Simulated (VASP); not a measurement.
A run of VASP 6.6.1 is set up as follows.

The input POSCAR:

```
BAs
1.0
    3.3657095623      0.0000000000      0.0000000000
   -1.6828547811      2.9147899827      0.0000000000
    0.0000000000      0.0000000000     24.6000000000
B As
1 1
Direct
    0.3333333333      0.6666666667      0.3333307616
    0.6666666667      0.3333333333      0.3333359051
```

The input INCAR.step1:

```
PREC = Accurate ; ENCUT = 460
ISMEAR = 0 ; SIGMA = 0.01
LREAL = False ; LASPH = True
NELM = 120 ; LDIPOL = True
IDIPOL = 3 ; DIPOL = 0.5 0.5 0.333
NBANDS = 11 ; GGA = PE
ALGO = Normal ; EDIFF = 1E-5
LWAVE = True ; LCHARG = False
GGA_COMPAT = False ; NELMDL = -8
```

File INCAR.step2:

```
PREC = Accurate ; ENCUT = 460
EDIFF = 1E-6 ; ISMEAR = 0
SIGMA = 0.01 ; LREAL = False
LASPH = True ; NELM = 120
ALGO = Normal ; ISIF = 2
LWAVE = False ; LCHARG = True
LDIPOL = True ; IDIPOL = 3
DIPOL = 0.5 0.5 0.333 ; METAGGA = R2SCAN
LMIXTAU = True ; LUSE_VDW = True
IVDW_NL = 2 ; BPARAM = 11.95
CPARAM = 0.0093 ; LELF = True
LVHAR = True ; LVACPOTAV = True
NBANDS = 11 ; ISTART = 1
GGA_COMPAT = False
```

Contents of KPOINTS:

```
regular mesh
0
Gamma
  6 6 1
```

Potentials or basis: VASP PAW PBE potentials, release 64 (B, As).

Command:

```console
$ cat potpaw_PBE.64/B/POTCAR potpaw_PBE.64/As/POTCAR > POTCAR
$ cp INCAR.step1 INCAR
$ mpirun -np 1 vasp_std > vasp.out
$ cp INCAR.step2 INCAR
$ mpirun -np 1 vasp_std > vasp.out
```

(1) Estimate the band gap on the k mesh.

Answers

(1) 0.97 eV.

The VASP run behind this (2 atoms in its input) took 4.5 min on one MPI rank of Intel Xeon Platinum 8375C (Ice Lake). The host was shared with other jobs, which can slow a run.
